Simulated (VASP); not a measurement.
# Rh (Fd-3m) in VASP: a series of runs

Rh is run at these levels: PBE; tasks: single point, relaxation of cell and atoms.

All numbers are computed with VASP 6.6.1; they aren't measurements. Logs are shortened: lines on timing, memory, paths and dates and some standing lists are left out, and cuts for length are marked.

**1. The cell of the first run**

It takes space group Fd-3m (No. 227, cubic). The conventional cell has a = 5.514 Å, b = 5.514 Å, c = 5.514 Å, α = 90.00°, β = 90.00°, γ = 90.00°. Rh (site symmetry -43m) has 4 Rh at 2.39 Å within 3.2 Å.

This isn't the form of Rh at room conditions, which is fcc.

**2. Single point, PBE**

File INCAR:

```
PREC = Accurate
ENCUT = 520
EDIFF = 1E-6
ISMEAR = -1
SIGMA = 0.08
LREAL = F
LASPH = T
NELM = 80
ALGO = Normal
ISIF = 2
LWAVE = F
LCHARG = T
GGA = PE
LELF = T
LVHAR = T
NBANDS = 22
```

File KPOINTS:

```
regular mesh
0
Gamma
  11 11 11
```

File POSCAR:

```
Rh
1.0
    0.0000000000      2.7568266508      2.7568266508
    2.7568266508      0.0000000000      2.7568266508
    2.7568266508      2.7568266508      0.0000000000
Rh
2
Direct
    0.0000000000      0.0000000000      0.0000000000
    0.2500000000      0.2500000000      0.2500000000
```

Potentials or basis: VASP PAW PBE potentials, release 64 (Rh_pv).

Started as:

```
cat potpaw_PBE.64/Rh_pv/POTCAR > POTCAR
mpirun -np 1 vasp_std > vasp.out
```

OUTCAR:

```text
PREC = Accurate
   ENCUT = 520
   EDIFF = 1E-6
   ISMEAR = -1
   LREAL = F
   LASPH = T
   NELM = 80
   ISIF = 2
   GGA = PE

 ion  position               nearest neighbor table
   1  0.000  0.000  0.000-   2 2.39   2 2.39   2 2.39   2 2.39
   2  0.250  0.250  0.250-   1 2.39   1 2.39   1 2.39   1 2.39

  LATTYP: Found a face centered cubic cell.
 ALAT       =     5.5136533016

  Lattice vectors:

 A1 = (   0.0000000000,   2.7568266508,   2.7568266508)
 A2 = (   2.7568266508,   0.0000000000,   2.7568266508)
 A3 = (   2.7568266508,   2.7568266508,   0.0000000000)

Analysis of symmetry for initial positions (statically):
=====================================================================
 Subroutine PRICEL returns:
 Original cell was already a primitive cell.

 Routine SETGRP: Setting up the symmetry group for a
 face centered cubic supercell.

 Subroutine GETGRP returns: Found 48 space group operations
 (whereof 24 operations were pure point group operations)
 out of a pool of 48 trial point group operations.

The static configuration has the point symmetry T_d .
 The point group associated with its full space group is O_h .

Analysis of symmetry for dynamics (positions and initial velocities):
=====================================================================
 Subroutine PRICEL returns:
 Original cell was already a primitive cell.

 Routine SETGRP: Setting up the symmetry group for a
 face centered cubic supercell.

 Subroutine GETGRP returns: Found 48 space group operations
 (whereof 24 operations were pure point group operations)
 out of a pool of 48 trial point group operations.

The dynamic configuration has the point symmetry T_d .
 The point group associated with its full space group is O_h .

 Subroutine INISYM returns: Found 48 space group operations
 (whereof 24 operations are pure point group operations),
 and found     1 'primitive' translations

----------------------------------------------------------------------------------------

                                     Primitive cell

  volume of cell :      41.9043

  direct lattice vectors                    reciprocal lattice vectors
     0.000000000  2.756826651  2.756826651    -0.181367951  0.181367951  0.181367951
     2.756826651  0.000000000  2.756826651     0.181367951 -0.181367951  0.181367951
     2.756826651  2.756826651  0.000000000     0.181367951  0.181367951 -0.181367951

  length of vectors
     3.898741639  3.898741639  3.898741639     0.314138505  0.314138505  0.314138505

  position of ions in fractional coordinates (direct lattice)
     0.000000000  0.000000000  0.000000000
     0.250000000  0.250000000  0.250000000

  ion indices of the primitive-cell ions
   primitive index   ion index
                 1           1
                 2           2

----------------------------------------------------------------------------------------

 KPOINTS: regular mesh

Automatic generation of k-mesh.
 Grid dimensions read from file:
 generate k-points for:   11   11   11

 Generating k-lattice:

  Cartesian coordinates                     Fractional coordinates (reciprocal lattice)
    -0.016487996  0.016487996  0.016487996     0.090909091  0.000000000  0.000000000
     0.016487996 -0.016487996  0.016487996     0.000000000  0.090909091  0.000000000
     0.016487996  0.016487996 -0.016487996     0.000000000  0.000000000  0.090909091

  Length of vectors
     0.028558046  0.028558046  0.028558046

  Shift w.r.t. Gamma in fractional coordinates (k-lattice)
     0.000000000  0.000000000  0.000000000

 Subroutine IBZKPT returns following result:
 ===========================================

 Found     56 irreducible k-points:

 Following reciprocal coordinates:
            Coordinates               Weight
  0.000000  0.000000  0.000000      1.000000
  0.090909  0.000000  0.000000      8.000000
  0.181818  0.000000  0.000000      8.000000
  0.272727  0.000000  0.000000      8.000000
  0.363636  0.000000  0.000000      8.000000
  0.454545  0.000000  0.000000      8.000000
[... 16 lines left out ...]
 -0.272727  0.181818  0.000000     24.000000
 -0.181818  0.181818  0.000000     12.000000
 [... further k-points ...]
   k-points           NKPTS =     56   k-points in BZ     NKDIM =     56   number of bands    NBANDS=     22
   number of dos      NEDOS =    301   number of ions     NIONS =      2
   total plane-waves  NPLWV =  27000
   dimension x,y,z NGX =    30 NGY =   30 NGZ =   30
   dimension x,y,z NGXF=    60 NGYF=   60 NGZF=   60
   ions per type =               2
   NGX,Y,Z   is equivalent  to a cutoff of  12.79, 12.79, 12.79 a.u.
   NGXF,Y,Z  is equivalent  to a cutoff of  25.58, 25.58, 25.58 a.u.
 SYSTEM =  unknown system
   PREC   = accura    normal or accurate (medium, high low for compatibility)
   ISTART =      0    job   : 0-new  1-cont  2-samecut
   ICHARG =      2    charge: 1-file 2-atom 10-const
   ISPIN  =      1    spin polarized calculation?
   LNONCOLLINEAR =      F non collinear calculations
   LSORBIT =      F    spin-orbit coupling
   LASPH  =      T    aspherical Exc in radial PAW
   ENCUT  =  520.0 eV  38.22 Ry    6.18 a.u.   7.25  7.25  7.25*2*pi/ulx,y,z
   NELM   =     80;   NELMIN=  2; NELMDL= -5     # of ELM steps
   EDIFF  = 0.1E-05   stopping-criterion for ELM
   LREAL  =      F    real-space projection
   EDIFFG = 0.1E-04   stopping-criterion for IOM
   NSW    =      0    number of steps for IOM
   IBRION =     -1    ionic relax: 0-MD 1-quasi-New 2-CG
   NFREE  =      0    steps in history (QN), initial steepest desc. (CG)
   ISIF   =      2    stress and relaxation
   ISYM   =      2    0-nonsym 1-usesym 2-fastsym
   POTIM  = 0.5000    time-step for ionic-motion
   TEBEG  =    0.0;   TEEND  =   0.0 temperature during run
   PSTRESS=    0.0 pullay stress
   NELECT =      30.0000    total number of electrons
   NUPDOWN=      -1.0000    fix difference up-down
   EMIN   =  10.00;   EMAX   =-10.00  energy-range for DOS
   EFERMI =   0.00;   METHOD = LEGACY
   ISMEAR =    -1;   SIGMA  =   0.08  broadening in eV -4-tet -1-fermi 0-gaus
   EFERMI_NEDOS =   21; number of points for ismear=-14 and -15
   IALGO  =     38    algorithm
   IMIX   =      4    mixing-type and parameters
     AMIX     =   0.40;   BMIX     =  1.00
     AMIX_MAG =   1.60;   BMIX_MAG =  1.00
  volume/ion in A,a.u.               =      20.95       141.39
  Fermi-wavevector in a.u.,A,eV,Ry     =   1.464522  2.767545 29.182097  2.144824
  Thomas-Fermi vector in A             =   2.580488
   LORBIT       =      0    0 simple, 1 ext, 2 COOP (PROOUT), +10 PAW based schemes
   GGA     = PE    functional components
   LHFCALC =     F    Hartree Fock is set to
   AEXX    =    0.0000 exact exchange contribution
   IVDW    =     0    specifies the selected vdW correction
   LEPSILON=     F    determine dielectric tensor
   LRPA    =     F    only Hartree local field effects (RPA)
 non-spin polarized calculation
  energy-cutoff  :      520.00
  volume of cell :       41.90
 maximum number of plane-waves:      1143
 NGX is ok and might be reduce to    30
   NGX = 15   NGY = 15   NGZ = 15

 number of electron      29.9999996 magnetization

 Free energy of the ion-electron system (eV)
  ---------------------------------------------------
  ext. energy  EPLUGINS =         0.00000000
  ---------------------------------------------------
  free energy    TOTEN  =       -12.33480101 eV

  energy without entropy =      -12.26472376  energy(sigma->0) =      -12.29976238

 E-fermi :   6.3407     XC(G=0): -11.1115

 val. band max:        6.3259645064   @ k =   0.4545   0.0909   0.0000
 cond. band min:       6.3495812108   @ k =  -0.4545   0.3636   0.1818
 fundamental gap:      0.0236167044
 Fermi energy:         6.3406816758

 k-point     1 :       0.0000    0.0000    0.0000
  band No.  band energies     occupation
      1     -40.7546      2.00000
      2     -40.7546      2.00000
      3     -40.7546      2.00000
      4     -40.1466      2.00000
      5     -40.1466      2.00000
      6     -40.1466      2.00000
[... 14 lines left out ...]
     21      19.0420      0.00000
     22      19.2115      0.00000

 k-point     2 :       0.0909    0.0000    0.0000
  band No.  band energies     occupation
      1     -40.7600      2.00000
      2     -40.7600      2.00000
      3     -40.7529      2.00000
      4     -40.1488      2.00000
      5     -40.1410      2.00000
      6     -40.1410      2.00000
[... 14 lines left out ...]
     21      18.4340      0.00000
     22      19.7012      0.00000

 k-point     3 :       0.1818    0.0000    0.0000
  band No.  band energies     occupation
      1     -40.7742      2.00000
      2     -40.7742      2.00000
      3     -40.7485      2.00000
      4     -40.1548      2.00000
      5     -40.1264      2.00000
      6     -40.1264      2.00000
[... 14 lines left out ...]
     21      17.7125      0.00000
     22      20.2800      0.00000

 k-point     4 :       0.2727    0.0000    0.0000
  band No.  band energies     occupation
      1     -40.7918      2.00000
      2     -40.7918      2.00000
      3     -40.7428      2.00000
      4     -40.1625      2.00000
      5     -40.1082      2.00000
      6     -40.1082      2.00000
[... 14 lines left out ...]
     21      17.1847      0.00000
     22      20.0992      0.00000

 k-point     5 :       0.3636    0.0000    0.0000
  band No.  band energies     occupation
      1     -40.8073      2.00000
      2     -40.8073      2.00000
      3     -40.7377      2.00000
      4     -40.1694      2.00000
      5     -40.0923      2.00000
      6     -40.0923      2.00000
[... 417 lines left out ...]
 k-point    22 :      -0.3636    0.1818    0.0000
  band No.  band energies     occupation
      1     -40.8660      2.00000
      2     -40.8249      2.00000
      3     -40.6549      2.00000
      4     -40.2514      2.00000
      5     -40.0742      2.00000
      6     -40.0356      2.00000
[... 14 lines left out ...]
     21      16.9160      0.00000
     22      21.0621      0.00000

 k-point    23 :      -0.2727    0.1818    0.0000
  band No.  band energies     occupation
      1     -40.8535      2.00000
      2     -40.8087      2.00000
      3     -40.6775      2.00000
      4     -40.2281      2.00000
      5     -40.0908      2.00000
      6     -40.0478      2.00000
[... 14 lines left out ...]
     21      17.1435      0.00000
     22      20.6460      0.00000

 k-point    24 :      -0.1818    0.1818    0.0000
  band No.  band energies     occupation
      1     -40.8301      2.00000
      2     -40.7912      2.00000
      3     -40.7055      2.00000
      4     -40.1993      2.00000
      5     -40.1088      2.00000
      6     -40.0708      2.00000
[... 14 lines left out ...]
     21      17.4410      0.00000
     22      20.1162      0.00000

 [... further k-points ...]

------------------------ aborting loop because EDIFF is reached ----------------------------------------

  FORCE on cell =-STRESS in cart. coord.  units (eV):
  Direction    XX          YY          ZZ          XY          YZ          ZX
  --------------------------------------------------------------------------------------
  -------------------------------------------------------------------------------------
  Total        0.0359892      0.0359892      0.0359892     -0.0000000      0.0000000     -0.0000000
  in kB        1.3760200      1.3760200      1.3760200     -0.0000000      0.0000000     -0.0000000
  external PRESSURE =       1.3760200 kB  Pullay stress =       0.0000000 kB

 VOLUME and BASIS-vectors are now :
 -----------------------------------------------------------------------------
  energy-cutoff  :      520.00
  volume of cell :       41.90
      direct lattice vectors                 reciprocal lattice vectors
     0.000000000  2.756826651  2.756826651    -0.181367951  0.181367951  0.181367951
     2.756826651  0.000000000  2.756826651     0.181367951 -0.181367951  0.181367951
     2.756826651  2.756826651  0.000000000     0.181367951  0.181367951 -0.181367951

 POSITION                                       TOTAL-FORCE (eV/Angst)
 -----------------------------------------------------------------------------------
      0.00000      0.00000      0.00000         0.000000      0.000000      0.000000
      1.37841      1.37841      1.37841        -0.000000     -0.000000     -0.000000
 -----------------------------------------------------------------------------------
    total drift:                                0.000000     -0.000000      0.000000

  FREE ENERGIE OF THE ION-ELECTRON SYSTEM (eV)
  ---------------------------------------------------
  free  energy   TOTEN  =       -12.3348010095 eV

  energy  without entropy=      -12.2647237591  energy(sigma->0) =      -12.29976238
```

Wall time 58 s (1 thread of AMD EPYC 7R13, shared host); peak memory 0.16 GiB.

Results:

- Free energy: -12.3348 eV
- Pressure: 0.1 GPa
- Band gap on the k mesh: zero (bands 15 and 16 overlap by 1.12 eV)

**3. Single point, PBE (21.48 Å³/atom)**

This run uses another cell than the first one, of 21.48 Å³/atom.

File INCAR:

```
ALGO = Normal
EDIFF = 1E-6
ENCUT = 520
GGA = PE
ISIF = 2
ISMEAR = -1
LASPH = T
LCHARG = T
LELF = T
LREAL = F
LVHAR = T
LWAVE = F
NBANDS = 22
NELM = 60
PREC = Accurate
SIGMA = 0.08
```

File KPOINTS:

```
k-points
0
Gamma
  11 11 11
```

File POSCAR:

```
Rh
1.0
    0.0000000000      2.7796113754      2.7796113754
    2.7796113754      0.0000000000      2.7796113754
    2.7796113754      2.7796113754      0.0000000000
Rh
2
Direct
    0.0000000000      0.0000000000      0.0000000000
    0.2500000000      0.2500000000      0.2500000000
```

Potentials or basis: VASP PAW PBE potentials, release 64 (Rh_pv).

Started as:

```
cat potpaw_PBE.64/Rh_pv/POTCAR > POTCAR
mpirun -np 1 vasp_std > vasp.out
```

Run time: 59 s. Hardware: 1 thread of AMD EPYC 7R13, shared host; peak memory 0.16 GiB.

Results (log left out):

```yaml
Free_energy: -12.3261 eV
Pressure: -2.9 GPa
Band_gap_on_the_k_mesh: zero (bands 15 and 16 overlap by 1.07 eV)
```

Levels at points of the mesh, in eV from the Fermi level:
| k point | band 12 | band 13 | band 14 | band 15 | band 16 | band 17 | band 18 | band 19 |
| --- | --- | --- | --- | --- | --- | --- | --- | --- |
| (0.00, 0.00, 0.00) | -3.76 | -1.37 | -1.37 | -1.37 | 0.34 | 0.34 | 12.43 | 12.56 |

**4. Single point, PBE (22.00 Å³/atom)**

This run uses another cell than the first one, of 22.00 Å³/atom.

File INCAR:

```
SYSTEM = Rh
ALGO     = Normal         ! electronic algorithm
EDIFF    = 1E-6           ! SCF threshold, eV
ENCUT    = 520            ! plane-wave cutoff, eV
GGA      = PE             ! functional
ISIF     = 2              ! what is computed and relaxed
ISMEAR   = -1             ! smearing method
LASPH    = .True.         ! aspherical terms in the spheres
LCHARG   = .True.         ! write CHGCAR
LELF     = .True.         ! ELF
LREAL    = .False.        ! projectors in reciprocal space
LVHAR    = .True.       
LWAVE    = .False.        ! write WAVECAR
NBANDS   = 22             ! bands
NELM     = 100            ! most SCF steps
PREC     = Accurate       ! precision mode
SIGMA    = 0.08           ! smearing width, eV
```

File KPOINTS:

```
k-points
0
Gamma
  11 11 11
  0 0 0
```

File POSCAR:

```
Rh
1.0
    0.0000000000      2.8020285642      2.8020285642
    2.8020285642      0.0000000000      2.8020285642
    2.8020285642      2.8020285642      0.0000000000
Rh
2
Direct
    0.0000000000      0.0000000000      0.0000000000
    0.2500000000      0.2500000000      0.2500000000
```

Started as:

```
cat potpaw_PBE.64/Rh_pv/POTCAR > POTCAR
mpirun -np 1 vasp_std > vasp.out
```

It took 59 s on 1 thread of AMD EPYC 7R13, shared host; peak memory 0.16 GiB.

The run converged. Its results:

```yaml
Free_energy: -12.2994 eV
Pressure: -5.4 GPa
Band_gap_on_the_k_mesh: zero (bands 15 and 16 overlap by 1.03 eV)
```

Levels at points of the mesh, in eV from the Fermi level:
```
           k point  band 11  band 12  band 13  band 14  band 15  band 16  band 17  band 18  band 19  band 20
(0.00, 0.00, 0.00)    -3.65    -3.65    -1.33    -1.33    -1.33     0.31     0.31    12.34    12.40    12.40
```

Caveat: the cell stands under tension.

**5. Relaxation of cell and atoms, PBE**

This run uses another cell than the first one, of 24.25 Å³/atom.

File INCAR:

```
PREC = Accurate
ENCUT = 600
EDIFF = 1E-6
ISMEAR = -1
SIGMA = 0.08
LREAL = False
LASPH = True
NELM = 60
ALGO = Normal
ISIF = 3
LWAVE = False
LCHARG = False
GGA = PE
IBRION = 2
NSW = 100
EDIFFG = -0.005
```

File KPOINTS:

```
regular mesh
0
Gamma
  11 11 11
```

File POSCAR:

```
Rh
1.0
    0.0000000000      2.8943334584      2.8943334584
    2.8943334584      0.0000000000      2.8943334584
    2.8943334584      2.8943334584      0.0000000000
Rh
2
Direct
    0.0000000000      0.0000000000      0.0000000000
    0.2500000000      0.2500000000      0.2500000000
```

Started as:

```
cat potpaw_PBE.64/Rh_pv/POTCAR > POTCAR
mpirun -np 1 vasp_std > vasp.out
```

Run time: 6.6 min. Hardware: 1 thread of AMD EPYC 7R13, shared host; peak memory 0.21 GiB.

Results (log left out):

```
Free energy                           : -12.3387 eV
Relaxed volume                        : 20.97 Å³/atom
Relaxed cell                          : a = 3.900 Å, b = 3.900 Å, c = 3.900 Å, α = 60.00°, β = 60.00°, γ = 60.00°
Space group after relaxing (to 0.1 Å) : Fd-3m (No. 227)
Energy gained by relaxing             : 151.9 meV/atom
Ionic steps                           : 7
Pressure after relaxing               : 0.0 GPa
Band gap on the k mesh                : zero (bands 15 and 16 overlap by 1.11 eV)
```

The path:
```tsv
step	energy change (eV)	largest force (eV/Å)	pressure (GPa)	volume (Å³)
1	0.0000	0.0000	-12.74	48.49
2	0.1283	0.0000	27.84	36.18
3	-0.3034	0.0000	-0.56	42.14
4	-0.3038	0.0000	-0.10	41.99
5	-0.3037	0.0000	0.28	41.87
6	-0.3037	0.0000	-0.36	42.07
7	-0.3038	0.0000	0.03	41.95
```

Final structure:
```yaml
crystal:
  lattice:
    - [0.00000, 2.75774, 2.75774]
    - [2.75774, 0.00000, 2.75774]
    - [2.75774, 2.75774, 0.00000]
  atoms:
    - { symbol: Rh, position: [0.00000, 0.00000, 0.00000] }
    - { symbol: Rh, position: [0.25000, 0.25000, 0.25000] }
```

Levels at points of the mesh, in eV from the Fermi level:
| k point | band 12 | band 13 | band 14 | band 15 | band 16 | band 17 | band 18 | band 19 |
| --- | --- | --- | --- | --- | --- | --- | --- | --- |
| (0.00, 0.00, 0.00) | -3.87 | -1.42 | -1.42 | -1.42 | 0.36 | 0.36 | 12.52 | 12.70 |

**6. The runs side by side**

| task | cell | cutoff (eV) | gap on the mesh (eV) | pressure (GPa) |
| --- | --- | --- | --- | --- |
| single point | a = 3.899 Å, angles 60.0°, 2 atoms | 520 | none | 0.1 |
| single point | a = 3.931 Å, angles 60.0°, 2 atoms | 520 | none | -2.9 |
| single point | a = 3.963 Å, angles 60.0°, 2 atoms | 520 | none | -5.4 |
| relaxation of cell and atoms | relaxed from a = 4.093 Å, angles 60.0°, 2 atoms | 600 | none | 0.0 |

Alike in all rows: level PBE; potentials or basis VASP PAW PBE potentials, release 64 (Rh_pv); no spin polarisation; k mesh 11 × 11 × 11; smearing fermi-dirac 0.08 eV.

Caveats: the cell stands under tension (at least some runs).

Total energies depend on the potentials used, so only differences within one code and one set of settings carry meaning.
